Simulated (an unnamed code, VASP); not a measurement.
# RbCl: VASP beside the unnamed code

The input INCAR:

```
SYSTEM = RbCl
PREC = Accurate
ENCUT = 500
EDIFF = 1E-6
ISMEAR = -1
SIGMA = 0.05
LREAL = .FALSE.
LASPH = .TRUE.
NELM = 120
ALGO = Normal
ISIF = 2
LWAVE = .FALSE.
LCHARG = .FALSE.
GGA = CA
NBANDS = 15
GGA_COMPAT = .FALSE.
```

Contents of KPOINTS:

```
regular mesh
0
G
  7 7 7
  0 0 0
```

POSCAR

```
RbCl
1.0
    0.0000000000      3.2740000000      3.2740000000
    3.2740000000      0.0000000000      3.2740000000
    3.2740000000      3.2740000000      0.0000000000
Rb Cl
1 1
Direct
    0.0000000000      0.0000000000      0.0000000000
    0.5000000000      0.5000000000      0.5000000000
```

The input input.yaml:

```yaml
crystal:
  lattice:
    - [0.0, 3.274, 3.274]
    - [3.274, 0.0, 3.274]
    - [3.274, 3.274, 0.0]
  atoms:
    - { symbol: Rb, position: [0.0, 0.0, 0.0] }
    - { symbol: Cl, position: [0.5, 0.5, 0.5] }
kpoints:
  mp_grid: { grid: [7, 7, 7] }
scf:
  occupations: { method: fermi_dirac, width: 0.05 }
hamiltonian:
  xc: lda
  pseudopotentials: { kind: all_electron, lapw: { basis_error: 0.001 } }
output:
  forces: true
  stress: true
  eigenvalues: true
```

Alike in both runs: task single point; functional LDA; k mesh 7 × 7 × 7; occupations fermi-dirac, width 0.05 eV; no spin polarisation.

```csv
,VASP,unnamed code
version,VASP 6.6.1,unnamed code
potentials or method,"VASP PAW LDA potentials, release 64 (Rb_sv, Cl), cutoff 500 eV","all-electron LAPW, scalar-relativistic"
```

```tsv
	VASP	unnamed code	unnamed code less VASP
gap on the k mesh at the Fermi level (eV)	4.60	4.60	-0.006
least direct gap on the mesh (eV)	4.60	4.60	-0.006
pressure (GPa)	-1.4	-1.4	-0.01
```

LDA's correlation is that of Perdew and Zunger in VASP and of Perdew and Wang (1992) in the unnamed code. The unnamed code ran all-electron here, and VASP with PAW potentials.

Time and hardware:

- unnamed code: 3.7 s of wall time on 1 thread of an Arm Neoverse V1, started by `dft run input.yaml --threads 1 --pin off --max-ram 3072MiB --backend cpu --events-out ev --progress --plain --runs-dir out`.

Each time is that of a single run on a host shared with other jobs, which can slow it. A time includes anything else that the run computed. The unnamed code was a development build. These times show the scale of the cost.
